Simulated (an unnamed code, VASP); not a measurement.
Two plane-wave programs on Si7Ge

```
Si Ge
1.0
     5.46841    0.00000    0.00000
     0.00000    5.46841    0.00000
     0.00000    0.00000    5.46841
Si Ge
7 1
Direct
  0.25249 0.25249 0.25249
  0.00000 0.50000 0.50000
  0.50000 0.50000 0.00000
  0.50000 0.00000 0.50000
  0.74751 0.25249 0.74751
  0.74751 0.74751 0.25249
  0.25249 0.74751 0.74751
  0.00000 0.00000 0.00000
```

Alike in both runs: task single point; functional r2SCAN; k mesh 4 × 4 × 4; no spin polarisation.

|  | VASP | unnamed code |
| --- | --- | --- |
| version | VASP 6.6.1 | unnamed code |
| potentials or method | VASP PAW PBE potentials, release 64 (Si, Ge_d) | plane waves, PAW |
| plane-wave cutoff (eV) | 520 | 500 |
| occupations | gaussian, width 0.01 eV | fixed |
| valence electrons in the cell | 42 | 42 |

|  | VASP | unnamed code | unnamed code less VASP |
| --- | --- | --- | --- |
| gap on the k mesh at the Fermi level (eV) | 0.60 | 0.59 | -0.010 |
| pressure (GPa) | -0.2 | 0.0 | +0.19 |
| rms of the force components (eV/Å) | 0.003 | 0.003 | 0.0000 |

VASP's potentials were made for PBE, not for r2SCAN. Atom by atom the forces differ by 0.007 eV/Å (rms over components).

How long it took:

|  | VASP | unnamed code |
| --- | --- | --- |
| wall time | not given | 5.7 s |
| run on | 1 core | 2 threads |
| processor | AMD EPYC 9R45 (Zen 5) | Arm Neoverse V2 |
| launch command | `mpirun -np 1 vasp_std > vasp.out` | `dft run input.yaml --threads 2 --pin off --max-ram 3686MiB --backend cpu --events-out ev --progress --plain --runs-dir out` |

Each time is that of a single run on a host shared with other jobs, which can slow it. A run may also have computed things that aren't shown. The unnamed code was a development build. These times show the scale of the cost.
